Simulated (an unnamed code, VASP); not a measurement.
**Two plane-wave programs on CoO**

INCAR

```
SYSTEM = CoO
PREC     = Accurate       ! precision mode
ENCUT    = 700            ! plane-wave cutoff, eV
EDIFF    = 1E-6           ! SCF threshold, eV
ISMEAR   = 0              ! smearing method
SIGMA    = 0.02           ! smearing width, eV
LREAL    = .False.        ! projectors in reciprocal space
LASPH    = .True.         ! aspherical terms in the spheres
NELM     = 200            ! most SCF steps
ALGO     = Normal         ! electronic algorithm
ISIF     = 2              ! what is computed and relaxed
LWAVE    = .False.        ! write WAVECAR
LCHARG   = .False.        ! write CHGCAR
LMAXMIX  = 4              ! l up to which the mixer works
LDAU     = .True.         ! DFT+U
LDAUTYPE = 2            
LDAUL    = 2 -1           ! shell
LDAUU    = 3.32 0         ! U, eV
LDAUJ    = 0 0          
LDAUPRINT= 1            
GGA      = PE             ! functional
NBANDS   = 18             ! bands
GGA_COMPAT= .False.
```

KPOINTS

```
Automatic mesh
0
Gamma
  12 12 12
  0 0 0
```

Contents of POSCAR:

```
CoO
1.0
   -1.5278445359      1.5278445359      2.1349801080
    1.5278445359     -1.5278445359      2.1349801080
    1.5278445359      1.5278445359     -2.1349801080
Co O
1 1
Direct
    0.0000000000      0.0000000000      0.0000000000
    0.5000000000      0.5000000000      0.0000000000
```

Input for the unnamed code:

```yaml
crystal:
  lattice:
    - [-1.5278445359, 1.5278445359, 2.134980108]
    - [1.5278445359, -1.5278445359, 2.134980108]
    - [1.5278445359, 1.5278445359, -2.134980108]
  atoms:
    - { symbol: Co, position: [0.0, 0.0, 0.0] }
    - { symbol: O, position: [0.5, 0.5, 0.0] }
basis:
  ecutwfc: 420
kpoints:
  mp_grid: { grid: [12, 12, 12] }
hamiltonian:
  xc: pbe
  hubbard: { sites: [{ species: Co, l: d, u_eff: 3.32 }] }
scf:
  occupations: { method: gaussian, width: 0.02 }
output:
  forces: true
  stress: true
  eigenvalues: true
```

Alike in both runs: task single point; functional PBE; k mesh 12 × 12 × 12; occupations gaussian, width 0.02 eV; no spin polarisation; Hubbard terms Co d U = 3.32 eV.

```csv
,VASP,unnamed code
version,VASP 6.6.1,unnamed code
potentials or method,"VASP PAW PBE potentials, release 64 (Co_sv, O)","scalar-relativistic, plane waves, PAW"
plane-wave cutoff (eV),700,420
valence electrons in the cell,23,23
```

The unnamed code gave:

- gap on the k mesh at the Fermi level (eV): none
- pressure (GPa): -22.1
- traceless stress, the component that is largest in VASP (GPa): -0.85

Question: What did VASP give for the same quantities?

Answer: gap on the k mesh at the Fermi level (eV): none; pressure (GPa): -23.1; traceless stress, the component that is largest in VASP (GPa): -0.53.

The programs project onto different local orbitals, so the same U acts differently, and such runs can settle in different states. A gap of «none» marks a metal or a gap that the smearing closes. The unnamed code's warnings: filled band counts differ across k points.

How long it took:

|  | unnamed code | VASP |
| --- | --- | --- |
| wall time | 5.7 s | not given |
| run on | 1 thread | 1 core |
| processor | Arm Neoverse V2 | AMD EPYC 7R13 (Zen 3) |
| launch command | `dft run input.yaml --threads 1 --pin off --max-ram 2560MiB --backend cpu --events-out ev --progress --plain --runs-dir out` | `mpirun -np 1 vasp_std > vasp.out` |

Each time is that of a single run on a host shared with other jobs, which can slow it. A run may also have computed things that aren't shown. The unnamed code was a development build.
